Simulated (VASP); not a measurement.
Set up this calculation in VASP 6.6.1, as the native input.

| Quantity | Value |
| --- | --- |
| Task | single point |
| Functional | PBE |
| Potentials or basis | VASP PAW PBE potentials, release 64 (W_sv, C) |
| Cutoff | 600 eV |
| k mesh | 14 × 14 × 12 |
| Occupations | methfessel-paxton, width 0.1 eV |
| Spin | no spin polarisation |
| Dipole correction | no |
| Further INCAR settings | ALGO = Normal; EDIFF = 1e-06; NBANDS = 16 |

The structure of WC lies in POSCAR:

```
WC
1.0
    2.9065000000      0.0000000000      0.0000000000
   -1.4532500000      2.5171000000      0.0000000000
    0.0000000000      0.0000000000      2.8366000000
W C
1 1
Direct
    0.0000000000      0.0000000000      0.0000000000
    0.6666666667      0.3333333333      0.5000000000
```

These files were run (other wordings do the same):

INCAR

```
ALGO = Normal
EDIFF = 1E-6
ENCUT = 600
GGA = PE
GGA_COMPAT = F
ISIF = 2
ISMEAR = 1
LASPH = T
LCHARG = T
LELF = T
LREAL = F
LVHAR = T
LWAVE = F
NBANDS = 16
NELM = 120
PREC = Accurate
SIGMA = 0.1
```

KPOINTS

```
k-points
0
Gamma
  14 14 12
```

Potentials or basis: VASP PAW PBE potentials, release 64 (W_sv, C).

The run is started by

```sh
$ cat potpaw_PBE.64/W_sv/POTCAR potpaw_PBE.64/C/POTCAR > POTCAR
$ mpirun -np 1 vasp_std > vasp.out
```

Results of the run:

The pressure is 6.7 GPa. The band gap on the k mesh is zero (bands 9 and 10 overlap by 1.26 eV).

Caveat: the cell stands under pressure; spin-orbit coupling is left out, which moves the levels of the heavy elements.

Run time: 55 s on 1 thread of Intel Xeon 8481C, on a shared host, peak memory 0.19 GiB.
